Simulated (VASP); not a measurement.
# MgO in VASP: single point with PBE+D3(BJ)

Aim: the single point of MgO with PBE+D3(BJ).

Everything below comes from runs of VASP 6.6.1. Logs are shortened: lines on timing, memory, paths and dates and some standing lists are left out, and cuts for length are marked.

### Step 1. The cell of the first run

The cell holds a slab with vacuum, 4 atoms: a = 3.295 Å, b = 3.295 Å, c = 17.500 Å, α = 90.00°, β = 90.00°, γ = 120.00°.

### Step 2. Single point, PBE+D3(BJ) (layers slid over each other)

INCAR reads:

```
PREC     = Accurate       # precision mode
ENCUT    = 520            # plane-wave cutoff, eV
EDIFF    = 1E-6           # SCF threshold, eV
ISMEAR   = 0              # smearing method
SIGMA    = 0.05           # smearing width, eV
LREAL    = False          # projectors in reciprocal space
LASPH    = True           # aspherical terms in the spheres
NELM     = 120            # most SCF steps
ALGO     = Normal         # electronic algorithm
ISIF     = 2              # what is computed and relaxed
LWAVE    = False          # write WAVECAR
LCHARG   = False          # write CHGCAR
LDIPOL   = True         
IDIPOL   = 3            
DIPOL    = 0.5 0.5 0.377
GGA      = PE             # functional
IVDW     = 12             # dispersion correction
NBANDS   = 16             # bands
GGA_COMPAT= False        
NELMDL   = -8
```

KPOINTS reads:

```
regular mesh
0
Gamma
  9 9 1
```

POSCAR reads:

```
MgO
1.0
    3.2945171183      0.0000000000      0.0000000000
   -1.6472585592      2.8531355176      0.0000000000
    0.0000000000      0.0000000000     17.5000000000
Mg O
2 2
Direct
    0.3333333333      0.6666666667      0.2571428571
    0.3333333333      1.0000000000      0.4971428571
    0.6666666667      0.3333333333      0.2571428571
    0.6666666667      0.6666666667      0.4971428571
```

Potentials or basis: VASP PAW PBE potentials, release 64 (Mg, O).

Started as:

```
> cat potpaw_PBE.64/Mg/POTCAR potpaw_PBE.64/O/POTCAR > POTCAR
> mpirun -np 1 vasp_std > vasp.out
```

OUTCAR:

```text
PREC = Accurate
   ENCUT = 520
   EDIFF = 1E-6
   ISMEAR = 0
   LREAL = False
   LASPH = True
   NELM = 120
   ISIF = 2
   GGA = PE
   IVDW = 12
   NELMDL = -8
 IVDW          = 12

 ion  position               nearest neighbor table
   1  0.333  0.667  0.257-   3 1.90   3 1.90   3 1.90
   2  0.333  0.000  0.497-   4 1.90   4 1.90   4 1.90
   3  0.667  0.333  0.257-   1 1.90   1 1.90   1 1.90
   4  0.667  0.667  0.497-   2 1.90   2 1.90   2 1.90

  LATTYP: Found a hexagonal cell.
 ALAT       =     3.2945171183
 C/A-ratio  =     5.3118558416

  Lattice vectors:

 A1 = (   3.2945171183,   0.0000000000,   0.0000000000)
 A2 = (  -1.6472585592,   2.8531355176,   0.0000000000)
 A3 = (   0.0000000000,   0.0000000000,  17.5000000000)

Analysis of symmetry for initial positions (statically):
=====================================================================
 Subroutine PRICEL returns:
 Original cell was already a primitive cell.

 Routine SETGRP: Setting up the symmetry group for a
 hexagonal supercell.

 Subroutine GETGRP returns: Found  2 space group operations
 (whereof  1 operations were pure point group operations)
 out of a pool of 24 trial point group operations.

The static configuration has the point symmetry C_1 .
 The point group associated with its full space group is C_2 .

Analysis of symmetry for dynamics (positions and initial velocities):
=====================================================================
 Subroutine PRICEL returns:
 Original cell was already a primitive cell.

 Routine SETGRP: Setting up the symmetry group for a
 hexagonal supercell.

 Subroutine GETGRP returns: Found  2 space group operations
 (whereof  1 operations were pure point group operations)
 out of a pool of 24 trial point group operations.

The dynamic configuration has the point symmetry C_1 .
 The point group associated with its full space group is C_2 .

 Subroutine INISYM returns: Found  2 space group operations
 (whereof  1 operations are pure point group operations),
 and found     1 'primitive' translations

----------------------------------------------------------------------------------------

                                     Primitive cell

  volume of cell :     164.4948

  direct lattice vectors                    reciprocal lattice vectors
     3.294517118  0.000000000  0.000000000     0.303534620  0.175245794  0.000000000
    -1.647258559  2.853135518  0.000000000     0.000000000  0.350491589  0.000000000
     0.000000000  0.000000000 17.500000000     0.000000000  0.000000000  0.057142857

  length of vectors
     3.294517118  3.294517118 17.500000000     0.350491589  0.350491589  0.057142857

  position of ions in fractional coordinates (direct lattice)
     0.333333333  0.666666667  0.257142857
     0.333333333  0.000000000  0.497142857
     0.666666667  0.333333333  0.257142857
     0.666666667  0.666666667  0.497142857

  ion indices of the primitive-cell ions
   primitive index   ion index
                 1           1
                 2           2
                 3           3
                 4           4

----------------------------------------------------------------------------------------

 KPOINTS: regular mesh

Automatic generation of k-mesh.
 Grid dimensions read from file:
 generate k-points for:    9    9    1

 Generating k-lattice:

  Cartesian coordinates                     Fractional coordinates (reciprocal lattice)
     0.033726069  0.019471755  0.000000000     0.111111111 -0.000000000  0.000000000
     0.000000000  0.038943510  0.000000000     0.000000000  0.111111111  0.000000000
     0.000000000  0.000000000  0.057142857     0.000000000  0.000000000  1.000000000

  Length of vectors
     0.038943510  0.038943510  0.057142857

  Shift w.r.t. Gamma in fractional coordinates (k-lattice)
     0.000000000  0.000000000  0.000000000

 Subroutine IBZKPT returns following result:
 ===========================================

 Found     25 irreducible k-points:

 Following reciprocal coordinates:
            Coordinates               Weight
  0.000000  0.000000  0.000000      1.000000
  0.111111 -0.000000  0.000000      2.000000
  0.000000  0.111111  0.000000      4.000000
  0.222222 -0.000000  0.000000      2.000000
  0.000000  0.222222  0.000000      4.000000
  0.333333 -0.000000  0.000000      2.000000
[... 16 lines left out ...]
 -0.222222 -0.444444  0.000000      4.000000
  0.444444  0.333333  0.000000      4.000000
   k-points           NKPTS =     25   k-points in BZ     NKDIM =     25   number of bands    NBANDS=     16
   number of dos      NEDOS =    301   number of ions     NIONS =      4
   total plane-waves  NPLWV = 109760
   dimension x,y,z NGX =    28 NGY =   28 NGZ =  140
   dimension x,y,z NGXF=    56 NGYF=   56 NGZF=  280
   ions per type =               2   2
   NGX,Y,Z   is equivalent  to a cutoff of  14.13, 14.13, 13.30 a.u.
   NGXF,Y,Z  is equivalent  to a cutoff of  28.26, 28.26, 26.60 a.u.
 SYSTEM =  unknown system
   PREC   = accura    normal or accurate (medium, high low for compatibility)
   ISTART =      0    job   : 0-new  1-cont  2-samecut
   ICHARG =      2    charge: 1-file 2-atom 10-const
   ISPIN  =      1    spin polarized calculation?
   LNONCOLLINEAR =      F non collinear calculations
   LSORBIT =      F    spin-orbit coupling
   LASPH  =      T    aspherical Exc in radial PAW
   ENCUT  =  520.0 eV  38.22 Ry    6.18 a.u.   6.13  6.13 32.54*2*pi/ulx,y,z
   NELM   =    120;   NELMIN=  2; NELMDL= -8     # of ELM steps
   EDIFF  = 0.1E-05   stopping-criterion for ELM
   LREAL  =      F    real-space projection
   EDIFFG = 0.1E-04   stopping-criterion for IOM
   NSW    =      0    number of steps for IOM
   IBRION =     -1    ionic relax: 0-MD 1-quasi-New 2-CG
   NFREE  =      0    steps in history (QN), initial steepest desc. (CG)
   ISIF   =      2    stress and relaxation
   ISYM   =      2    0-nonsym 1-usesym 2-fastsym
   POTIM  = 0.5000    time-step for ionic-motion
   TEBEG  =    0.0;   TEEND  =   0.0 temperature during run
   PSTRESS=    0.0 pullay stress
   NELECT =      16.0000    total number of electrons
   NUPDOWN=      -1.0000    fix difference up-down
   EMIN   =  10.00;   EMAX   =-10.00  energy-range for DOS
   EFERMI =   0.00;   METHOD = LEGACY
   ISMEAR =     0;   SIGMA  =   0.05  broadening in eV -4-tet -1-fermi 0-gaus
   EFERMI_NEDOS =   21; number of points for ismear=-14 and -15
   IALGO  =     38    algorithm
   IMIX   =      4    mixing-type and parameters
     AMIX     =   0.40;   BMIX     =  1.00
     AMIX_MAG =   1.60;   BMIX_MAG =  1.00
  volume/ion in A,a.u.               =      41.12       277.52
  Fermi-wavevector in a.u.,A,eV,Ry     =   0.752889  1.422753  7.712344  0.566841
  Thomas-Fermi vector in A             =   1.850203
   LORBIT       =      0    0 simple, 1 ext, 2 COOP (PROOUT), +10 PAW based schemes
   GGA     = PE    functional components
   LHFCALC =     F    Hartree Fock is set to
   AEXX    =    0.0000 exact exchange contribution
   IVDW    =    12    specifies the selected vdW correction
   LEPSILON=     F    determine dielectric tensor
   LRPA    =     F    only Hartree local field effects (RPA)
 non-spin polarized calculation
 Gauss-broadening in eV      SIGMA  =   0.05
  energy-cutoff  :      520.00
  volume of cell :      164.49
 maximum number of plane-waves:      4470
 NGX is ok and might be reduce to    28
   NGX = 13   NGY = 13   NGZ = 65

 dipolmoment           0.000000      0.000000     -0.000005 electrons x Angstroem

 number of electron      15.9999997 magnetization

 dipolmoment           0.000000      0.000000      0.000001 electrons x Angstroem

 Free energy of the ion-electron system (eV)
  ---------------------------------------------------
  ext. energy  EPLUGINS =         0.00000000
  ---------------------------------------------------
  free energy    TOTEN  =       -21.97630086 eV

  energy without entropy =      -21.97630086  energy(sigma->0) =      -21.97630086

 E-fermi :  -3.4094     XC(G=0):  -3.8456

 val. band max:       -3.6197004218   @ k =   0.3333   0.3333   0.0000
 cond. band min:      -0.6517190869   @ k =   0.0000   0.0000   0.0000
 fundamental gap:      2.9679813349
 Fermi energy:        -3.4094467621

 k-point     1 :       0.0000    0.0000    0.0000
  band No.  band energies     occupation
      1     -19.0171      2.00000
      2     -19.0046      2.00000
      3      -4.8431      2.00000
      4      -4.4144      2.00000
      5      -3.9924      2.00000
      6      -3.9903      2.00000
[... 8 lines left out ...]
     15       4.9064      0.00000
     16       7.6431      0.00000

 k-point     2 :       0.1111   -0.0000    0.0000
  band No.  band energies     occupation
      1     -18.9706      2.00000
      2     -18.9587      2.00000
      3      -4.7480      2.00000
      4      -4.3693      2.00000
      5      -4.3245      2.00000
      6      -4.2638      2.00000
[... 8 lines left out ...]
     15       5.1242      0.00000
     16       7.8396      0.00000

 k-point     3 :       0.0000    0.1111    0.0000
  band No.  band energies     occupation
      1     -18.9706      2.00000
      2     -18.9588      2.00000
      3      -4.7478      2.00000
      4      -4.3735      2.00000
      5      -4.3175      2.00000
      6      -4.2635      2.00000
[... 8 lines left out ...]
     15       5.1255      0.00000
     16       7.8442      0.00000
[... 362 lines left out ...]
 k-point    23 :      -0.2222   -0.4444    0.0000
  band No.  band energies     occupation
      1     -18.5745      2.00000
      2     -18.5707      2.00000
      3      -5.6662      2.00000
      4      -5.6323      2.00000
      5      -4.8161      2.00000
      6      -4.7869      2.00000
[... 8 lines left out ...]
     15       6.3985      0.00000
     16       6.5984      0.00000

 k-point    24 :       0.4444    0.3333    0.0000
  band No.  band energies     occupation
      1     -18.5748      2.00000
      2     -18.5703      2.00000
      3      -5.6679      2.00000
      4      -5.6329      2.00000
      5      -4.8107      2.00000
      6      -4.7903      2.00000
[... 8 lines left out ...]
     15       6.3761      0.00000
     16       6.8183      0.00000

 [... further k-points ...]

------------------------ aborting loop because EDIFF is reached ----------------------------------------

 vacuum level on the upper side and lower side of the slab       (xc-potential included)        -0.022        -0.022

 Edisp (eV)   -0.41638

 E8    (eV) :    -0.1676

  FORCE on cell =-STRESS in cart. coord.  units (eV):
  Direction    XX          YY          ZZ          XY          YZ          ZX
  --------------------------------------------------------------------------------------
  -------------------------------------------------------------------------------------
  Total      -0.17054    -0.11969    -0.40255    -0.04404     0.09252    -0.05342
  in kB      -1.66110    -1.16578    -3.92086    -0.42896     0.90113    -0.52027
  external pressure =       -2.25 kB  Pullay stress =        0.00 kB

 VOLUME and BASIS-vectors are now :
 -----------------------------------------------------------------------------
  energy-cutoff  :      520.00
  volume of cell :      164.49
      direct lattice vectors                 reciprocal lattice vectors
     3.294517118  0.000000000  0.000000000     0.303534620  0.175245794  0.000000000
    -1.647258559  2.853135518  0.000000000     0.000000000  0.350491589  0.000000000
     0.000000000  0.000000000 17.500000000     0.000000000  0.000000000  0.057142857

 POSITION                                       TOTAL-FORCE (eV/Angst)
 -----------------------------------------------------------------------------------
     -0.00000      1.90209      4.50000         0.013273     -0.006953      0.082823
      1.09817      0.00000      8.70000         0.000615      0.014971     -0.082823
      1.64726      0.95105      4.50000        -0.000597     -0.015002      0.001145
      1.09817      1.90209      8.70000        -0.013291      0.006984     -0.001145
 -----------------------------------------------------------------------------------
    total drift:                               -0.000187     -0.000099     -0.000025

  FREE ENERGIE OF THE ION-ELECTRON SYSTEM (eV)
  ---------------------------------------------------
  free  energy   TOTEN  =       -22.3926822696 eV

  energy  without entropy=      -22.3926822696  energy(sigma->0) =      -22.39268227

 vacuum level on the upper side and lower side of the slab         1.859         1.859
```

It took 1.7 min on 1 thread of Intel Xeon 8481C, shared host; peak memory 0.34 GiB.

What came out:

```
Free energy                : -22.3927 eV
Largest force              : 0.084 eV/Å
Band gap on the k mesh     : 2.97 eV (least direct gap 3.33 eV)
Dispersion energy per atom : -0.104 eV
```

Forces on the atoms (eV/Å):
```
Mg   0.013 -0.007  0.083
Mg   0.001  0.015 -0.083
O   -0.001 -0.015  0.001
O   -0.013  0.007 -0.001
```

Caveat: the cell differs from its parent crystal (layers slid over each other).
